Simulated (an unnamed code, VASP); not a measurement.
MnInCu: VASP beside the unnamed code

```
Mn In Cu
1.0
     3.67220    0.00000    0.00000
     0.00000    3.67220    0.00000
     0.00000    0.00000    4.90361
Mn In Cu
1 1 1
Direct
  0.50000 0.50000 0.50000
  0.00000 0.00000 0.00000
  0.50000 0.50000 0.00000
```

Alike in both runs: functional PBE; k mesh 6 × 6 × 4; occupations gaussian, width 0.1 eV; collinear spin.

The unnamed code relaxed the structure, and its values are those at the end. VASP's run is a single point on that final structure, the one shown.

```csv
,VASP,unnamed code
version,VASP 6.6.1,unnamed code
potentials or method,"VASP PAW PBE potentials, release 64 (Mn_pv, In_d, Cu)","scalar-relativistic, plane waves, PAW"
plane-wave cutoff (eV),520,420
valence electrons in the cell,37,47
```

The unnamed code gave:

```
gap on the k mesh at the Fermi level (eV)                     : none
pressure (GPa)                                                : 0.1
net moment per atom (μB)                                      : 1.48
size of the moment on the site where the two differ most (μB) : 4.02
```

What did VASP give for the same quantities?

gap on the k mesh at the Fermi level (eV): none; pressure (GPa): 0.1; net moment per atom (μB): 1.48; size of the moment on the site where the two differ most (μB): 4.16.

Site moments also hang on the region over which each program counts them. A gap of «none» marks a metal or a gap that the smearing closes. The functional is the same, so the differences come from potentials, cutoffs and numerics. VASP's potentials hold 37 valence electrons a cell and the unnamed code's 47, so a difference there can come from the potentials and not from the codes.

Time and hardware:

- unnamed code: 63 s of wall time on 1 thread of an Arm Neoverse V1, started by `dft run input.yaml --threads 1 --pin off --max-ram 2560MiB --backend cpu --events-out ev --progress --plain --runs-dir out`.

Each run was timed once on a host shared with other jobs, which can slow it. The unnamed code's time covers its whole relaxation, of 8 steps. The unnamed code was a development build. These times show the scale of the cost.
